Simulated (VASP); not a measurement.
Here is a VASP 6.6.1 calculation.

The input INCAR:

```
SYSTEM = ZrS2
ALGO = Normal
EDIFF = 1E-6
ENCUT = 500
GGA = PE
GGA_COMPAT = .FALSE.
ISIF = 2
ISMEAR = 0
LASPH = .TRUE.
LCHARG = .FALSE.
LREAL = .FALSE.
LWAVE = .FALSE.
NBANDS = 19
NELM = 120
PREC = Accurate
SIGMA = 0.01
```

The input KPOINTS:

```
k-points
0
G
  4 4 2
  0 0 0
```

File POSCAR:

```
ZrS2
1.0
    3.6878200000     -0.0533000000      0.0284500000
   -1.8900700000      3.2785600000      0.0128400000
    0.0465500000      0.0511400000      5.9962200000
Zr S
1 2
Direct
    0.9533600000      0.9805300000      0.9904000000
    0.7143700000      0.3586300000      0.7771400000
    0.3591961292      0.6427293677      0.2457871755
```

Potentials or basis: VASP PAW PBE potentials, release 64 (Zr_sv, S).

The run is started by

```bash
$ cat potpaw_PBE.64/Zr_sv/POTCAR potpaw_PBE.64/S/POTCAR > POTCAR
$ mpirun -np 1 vasp_std > vasp.out
```

Problem. What does it give for the pressure?

Solution. 3.4 GPa.

Problem. Predict the band gap on the k mesh.

Solution. 1.53 eV (least direct gap 1.90 eV).

Problem. Predict the largest force.

Solution. 1.788 eV/Å.

Stress tensor (GPa, compression positive):
```
 2.76 -0.44 -0.64
-0.44  2.71  0.66
-0.64  0.66  4.78
```

Caveat: the k points lie up to 0.52 Å⁻¹ apart; forces of over 1 eV/Å act on the atoms, so gaps and moduli don't describe the material at rest. A k mesh can miss the band edges.

Timing: the PBE single point behind this (3 atoms in its input) took 24 s (wall time) on one MPI rank of Intel Xeon 6975P-C (Granite Rapids). The host was shared, so the time is rough.
